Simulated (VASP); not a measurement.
Write the native input for VASP 6.6.1 that does the following.

```yaml
Task: single point
Functional: PBE
Potentials_or_basis: VASP PAW PBE potentials, release 64 (Ca_sv, Pt, S)
Cutoff: 520 eV
k_mesh: 4 × 4 × 4
Occupations: gaussian, width 0.1 eV
Spin: collinear spin
Starting_moments: "[0.0, 0.0, 1.0, 1.0, 0.0, 0.0, 0.0, 0.0, 0.0, 0.0] μB"
Dipole_correction: no
Further_INCAR_settings: ALGO = Normal; EDIFF = 1e-06; NBANDS = 53
```

The structure of CaPtS3 lies in POSCAR:

```
CaPtS3
1.0
    3.3121640100      1.9122787800      5.4087411800
   -3.3121640100      1.9122787800      5.4087411800
    0.0000000000     -3.8245575600      5.4087411800
Ca Pt S
2 2 6
Direct
    0.7500000000      0.7500000000      0.7500000000
    0.2500000000      0.2500000000      0.2500000000
    0.5000000000      0.5000000000      0.5000000000
    0.0000000000      0.0000000000      0.0000000000
    0.8314005200      0.2500000000      0.6685994800
    0.6685994800      0.8314005200      0.2500000000
    0.2500000000      0.6685994800      0.8314005200
    0.1685994800      0.7500000000      0.3314005200
    0.3314005200      0.1685994800      0.7500000000
    0.7500000000      0.3314005200      0.1685994800
```

The input as run:

INCAR

```
PREC     = Accurate       # precision mode
ENCUT    = 520            # plane-wave cutoff, eV
EDIFF    = 1E-6           # SCF threshold, eV
ISMEAR   = 0              # smearing method
SIGMA    = 0.1            # smearing width, eV
LREAL    = False          # projectors in reciprocal space
LASPH    = True           # aspherical terms in the spheres
NELM     = 150            # most SCF steps
ALGO     = Normal         # electronic algorithm
ISIF     = 2              # what is computed and relaxed
LWAVE    = False          # write WAVECAR
LCHARG   = False          # write CHGCAR
ISPIN    = 2              # spin polarisation
MAGMOM   = 0 0 1 1 0 0 0 0 0 0 # initial moments
LORBIT   = 11             # projections on sites
LMAXMIX  = 4              # l up to which the mixer works
GGA      = PE             # functional
NBANDS   = 53             # bands
```

KPOINTS

```
Automatic mesh
0
Gamma
  4 4 4
```

Potentials or basis: VASP PAW PBE potentials, release 64 (Ca_sv, Pt, S).

Run with:

```console
$ cat potpaw_PBE.64/Ca_sv/POTCAR potpaw_PBE.64/Pt/POTCAR potpaw_PBE.64/S/POTCAR > POTCAR
$ mpirun -np 1 vasp_std > vasp.out
```

It gave:

* Pressure: 0.8 GPa
* Largest force: 0.553 eV/Å
* Band gap on the k mesh: 0.02 eV (least direct gap 0.09 eV)
* Net moment: 0.00 μB per cell
* Valence electrons inside the program's atomic spheres: Ca 8.08; Pt 9.30; S 3.68

Caveat: the stress differs along the axes, from -3 to 2 GPa; spin-orbit coupling is left out, which moves the levels of the heavy elements.

Run time: 8.3 min on 1 thread of Intel(R) Xeon(R) Processor (Emerald Rapids), on a shared host, peak memory 0.57 GiB.
